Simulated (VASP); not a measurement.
Here is a VASP 6.6.1 calculation.

INCAR

```
  PREC = Accurate
  ENCUT = 600
  EDIFF = 1E-6
  ISMEAR = -1
  SIGMA = 0.05
  LREAL = False
  LASPH = True
  NELM = 120
  ALGO = Normal
  ISIF = 2
  LWAVE = False
  LCHARG = True
  LELF = True
  LVHAR = True
  NBANDS = 44
  GGA_COMPAT = False
```

File KPOINTS:

```
Automatic mesh
0
Gamma
  6 6 4
```

Contents of POSCAR:

```
SiO2
1.0
    4.9458718686      0.0000000000      0.0000000000
    0.0000000000      4.9458718686      0.0000000000
    0.0000000000      0.0000000000      6.8753079242
Si O
4 8
Direct
    0.8041082804      0.1958917196      0.7500000000
    0.6958917196      0.6958917196      0.5000000000
    0.1958917196      0.8041082804      0.2500000000
    0.3041082804      0.3041082804      0.0000000000
    0.1128044432      0.2374274702      0.8169327542
    0.2625725298      0.6128044432      0.0669327542
    0.8871955568      0.7625725298      0.3169327542
    0.7374274702      0.3871955568      0.5669327542
    0.6128044432      0.2625725298      0.9330672458
    0.7625725298      0.8871955568      0.6830672458
    0.3871955568      0.7374274702      0.4330672458
    0.2374274702      0.1128044432      0.1830672458
```

Potentials or basis: VASP PAW LDA potentials, release 64 (Si, O).

Command:

```console
$ cat potpaw_LDA.64/Si/POTCAR potpaw_LDA.64/O/POTCAR > POTCAR
$ mpirun -np 1 vasp_std > vasp.out
```

(1) Estimate the band gap on the k mesh.

(2) Estimate the pressure.

(3) Predict the largest force.

## Answers

(1) 5.55 eV.

(2) 0.3 GPa.

(3) 0.026 eV/Å.

The LDA single point behind this (12 atoms in its input) needed 7.6 min of wall time on one MPI rank of virtual AMD Turin. The host was shared with other jobs, which can slow a run.
